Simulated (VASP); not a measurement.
Here is a VASP 6.6.1 calculation.

Contents of POSCAR:

```
MgSe
1.0
   -0.0347430731      2.9685338280      2.9685338280
    2.9685338280     -0.0347430731      2.9685338280
    2.9685338280      2.9685338280     -0.0347430731
Mg Se
1 1
Direct
   -0.0010725456     -0.0010725456     -0.0010725456
    0.2510725456      0.2510725456      0.2510725456
```

Contents of INCAR.step1:

```
SYSTEM = MgSe
PREC = Accurate ; ENCUT = 500
EDIFF = 1E-8 ; ISMEAR = 0
SIGMA = 0.01 ; LREAL = .FALSE.
LASPH = .TRUE. ; NELM = 100
ALGO = Normal ; LWAVE = .TRUE.
LCHARG = .FALSE. ; GGA = PE
```

Contents of INCAR.step2:

```
SYSTEM = MgSe
PREC = Accurate ; ENCUT = 500
EDIFF = 1E-8 ; ISMEAR = 0
SIGMA = 0.01 ; LREAL = .FALSE.
LASPH = .TRUE. ; NELM = 1
ALGO = Exact ; LWAVE = .TRUE.
LCHARG = .FALSE. ; GGA = PE
NBANDS = 226 ; LOPTICS = .TRUE.
ISTART = 1
```

File INCAR.step3:

```
SYSTEM = MgSe
PREC = Accurate ; ENCUT = 500
EDIFF = 1E-8 ; ISMEAR = 0
SIGMA = 0.01 ; LREAL = .FALSE.
LASPH = .TRUE. ; ALGO = EVGW0
LWAVE = .FALSE. ; LCHARG = .FALSE.
GGA = PE ; NELMGW = 1
NBANDS = 226 ; ENCUTGW = 150.0
NOMEGA = 96 ; PRECFOCK = Fast
ISTART = 1 ; NBANDSGW = 12
OMEGAMAX = 20
```

File KPOINTS:

```
Automatic mesh
0
G
  4 4 4
  0 0 0
```

Potentials or basis: VASP PAW PBE potentials, release 64 (Mg_GW, Se_GW).

Launch:

```bash
$ cat potpaw_PBE.64/Mg_GW/POTCAR potpaw_PBE.64/Se_GW/POTCAR > POTCAR
$ cp INCAR.step1 INCAR
$ mpirun -np 1 vasp_std > vasp.out
$ cp INCAR.step2 INCAR
$ mpirun -np 1 vasp_std > vasp.out
$ cp INCAR.step3 INCAR
$ mpirun -np 1 vasp_std > vasp.out
```

Question: What does it give for the quasiparticle gap?

Answer: 4.03 eV.

Question: What does it give for the least direct quasiparticle gap?

Answer: 4.03 eV.

Question: Estimate the least direct gap of the starting levels on the mesh.

Answer: 2.50 eV.

Caveat: the k points lie up to 0.45 Å⁻¹ apart; bands, screening cutoff and mesh are small and nothing is extrapolated, so the quasiparticle values aren't converged; the structure was generated, so it needn't be the stable form of MgSe.

Run time: the VASP run behind this (2 atoms in its input) needed 13 min of wall time on one MPI rank of Intel Xeon 8259CL. The host was shared with other jobs.
